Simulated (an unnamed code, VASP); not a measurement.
One calculation of Al2Ru, two programs

```
CELL_PARAMETERS angstrom
3.12136 0.00000 0.00000
0.00000 3.12136 0.00000
0.25269 0.00000 8.42310
ATOMIC_POSITIONS crystal
Al 0.50000 0.50000 0.15908
Al 0.00000 0.00000 0.34092
Al 0.00000 0.00000 0.65908
Al 0.50000 0.50000 0.84092
Ru 0.00000 0.00000 0.00000
Ru 0.50000 0.50000 0.50000
```

Change from the starting cell: shear of c along a, cell held, atoms relaxed: +3.0 %.

Alike in both runs: functional PBEsol; k mesh 12 × 12 × 4; occupations gaussian, width 0.1 eV; no spin polarisation.

The unnamed code relaxed the structure, and its values are those at the end. VASP's run is a single point on that final structure, the one shown.

|  | VASP | unnamed code |
| --- | --- | --- |
| version | VASP 6.6.1 | unnamed code |
| potentials or method | VASP PAW PBE potentials, release 64 (Al, Ru_pv), cutoff 520 eV | scalar-relativistic, plane waves, PAW |
| valence electrons in the cell | 40 | 44 |

|  | VASP | unnamed code | unnamed code less VASP |
| --- | --- | --- | --- |
| gap on the k mesh at the Fermi level (eV) | none | none | - |
| pressure (GPa) | 0.2 | 0.1 | -0.07 |
| rms of the force components (eV/Å) | 0.003 | 0.003 | +0.0001 |

VASP's potentials were made for PBE, not for PBEsol. A gap of «none» marks a metal or a gap that the smearing closes. VASP's potentials hold 40 valence electrons a cell and the unnamed code's 44, so a difference there can come from the potentials and not from the codes. The unnamed code's warnings: stress scf threshold loose.

Time and hardware:

|  | unnamed code | VASP |
| --- | --- | --- |
| wall time | 50 s | not given |
| run on | 1 thread | 1 core |
| processor | Intel Xeon Platinum 8259CL (Skylake/Cascade Lake) | Intel Xeon Platinum 8488C (Sapphire Rapids) |
| launch command | `dft run input.yaml --threads 1 --pin off --max-ram 2560MiB --backend cpu --events-out ev --progress --plain --runs-dir out` | `mpirun -np 1 vasp_std > vasp.out` |

Each run was timed once on a host shared with other jobs, which can slow it. The unnamed code's time covers its whole relaxation, of 2 steps. The unnamed code was a development build. These times show the scale of the cost.
